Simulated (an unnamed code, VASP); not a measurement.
Two plane-wave programs on MgI2

```
CELL_PARAMETERS angstrom
4.18881 0.00000 0.00000
-2.09440 3.62761 0.00000
0.00000 0.00000 30.41472
ATOMIC_POSITIONS crystal
Mg 0.00000 0.00000 0.29591
I 0.33333 0.66667 0.35066
I 0.66667 0.33333 0.24116
```

Alike in both runs: task single point; functional r2SCAN; k mesh 12 × 12 × 1; no spin polarisation.

|  | VASP | unnamed code |
| --- | --- | --- |
| version | VASP 6.6.1 | unnamed code |
| potentials or method | VASP PAW PBE potentials, release 64 (Mg, I) | plane waves, PAW |
| plane-wave cutoff (eV) | 520 | 500 |
| occupations | gaussian, width 0.01 eV | fixed |
| valence electrons in the cell | 16 | 44 |

|  | VASP | unnamed code | unnamed code less VASP |
| --- | --- | --- | --- |
| gap on the k mesh at the Fermi level (eV) | 4.27 | 4.30 | +0.030 |
| rms of the force components (eV/Å) | 0.010 | 0.001 | -0.0086 |

VASP's potentials were made for PBE, not for r2SCAN. Atom by atom the forces differ by 0.009 eV/Å (rms over components). VASP's potentials hold 16 valence electrons a cell and the unnamed code's 44, so a difference there can come from the potentials and not from the codes.

Neither program's run includes spin-orbit coupling.

Run times:

- unnamed code: 26 s of wall time on 2 threads of an Arm Neoverse V1, started by `dft run input.yaml --threads 2 --pin off --max-ram 2764MiB --backend cpu --events-out ev --progress --plain --runs-dir out`.

Each run was timed once on a host shared with other jobs, which can slow it. A time includes anything else that the run computed. The unnamed code was a development build.
